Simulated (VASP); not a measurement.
Wanted: the native input for a VASP 6.6.1 run.

```
Task                   : single point
Functional             : r2SCAN
Potentials or basis    : VASP PAW PBE potentials, release 64 (Fe, Pt)
Cutoff                 : 520 eV
k mesh                 : 10 × 10 × 10
Occupations            : gaussian, width 0.05 eV
Spin                   : collinear spin, antiferromagnetic start
Starting moments       : [2.5, -2.5, 0.0, 0.0] μB
Dipole correction      : no
Further INCAR settings : ALGO = Normal; EDIFF = 1e-06; NBANDS = 30
```

The system is FePt.

```
Fe Pt
1.0
     2.73185    2.73185    0.00000
    -2.73185    2.73185    0.00000
     0.00000    0.00000    3.72617
Fe Pt
2 2
Cartesian
  0.0000 0.0000 0.0000
  0.0000 2.7318 0.0000
  1.3659 1.3659 1.8631
  1.3659 4.0978 1.8631
```

These files were run (other wordings do the same):

POSCAR

```
FePt
1.0
    2.7318475101      2.7318475101      0.0000000000
   -2.7318475101      2.7318475101      0.0000000000
    0.0000000000      0.0000000000      3.7261669364
Fe Pt
2 2
Direct
    0.0000000000      0.0000000000      0.0000000000
    0.5000000000      0.5000000000      0.0000000000
    0.5000000000      0.0000000000      0.5000000000
    1.0000000000      0.5000000000      0.5000000000
```

INCAR.step1

```
ALGO = Normal ; EDIFF = 1E-4
ENCUT = 520 ; GGA = PE
ISMEAR = 0 ; ISPIN = 2
LASPH = T ; LCHARG = F
LMAXMIX = 4 ; LREAL = F
LWAVE = T ; MAGMOM = 2.5 -2.5 0 0
NBANDS = 30 ; NELM = 150
PREC = Accurate ; SIGMA = 0.05
```

INCAR.step2

```
ALGO = Normal ; EDIFF = 1E-6
ENCUT = 520 ; ISIF = 2
ISMEAR = 0 ; ISPIN = 2
ISTART = 1 ; LASPH = T
LCHARG = F ; LMAXMIX = 4
LMIXTAU = T ; LORBIT = 11
LREAL = F ; LWAVE = F
MAGMOM = 2.5 -2.5 0 0 ; METAGGA = R2SCAN
NBANDS = 30 ; NELM = 150
PREC = Accurate ; SIGMA = 0.05
```

KPOINTS

```
k-points
0
Gamma
  10 10 10
```

Potentials or basis: VASP PAW PBE potentials, release 64 (Fe, Pt).

Run with:

```sh
$ cat potpaw_PBE.64/Fe/POTCAR potpaw_PBE.64/Pt/POTCAR > POTCAR
$ cp INCAR.step1 INCAR
$ mpirun -np 1 vasp_std > vasp.out
$ cp INCAR.step2 INCAR
$ mpirun -np 1 vasp_std > vasp.out
```

Results of the run:

```yaml
Pressure: 1.6 GPa
Band_gap_on_the_k_mesh: zero (filled and empty bands overlap)
Net_moment: 0.00 μB per cell
Site_moments: Fe +3.21, -3.21; Pt +0.00 μB
Valence_electrons_inside_the_program's_atomic_spheres: Fe 6.95; Pt 9.45
```

Caveat: the stress differs along the axes, from -5 to 5 GPa; the antiferromagnetic order is the one typed at the start, and another may lie lower; the PAW data sets were made with another functional, which shifts forces and pressure a little; spin-orbit coupling is left out, which moves the levels of the heavy elements.

It took 40 min on 1 thread of Oxide Virtual Turin-like Processor (shared host), peak memory 0.39 GiB.
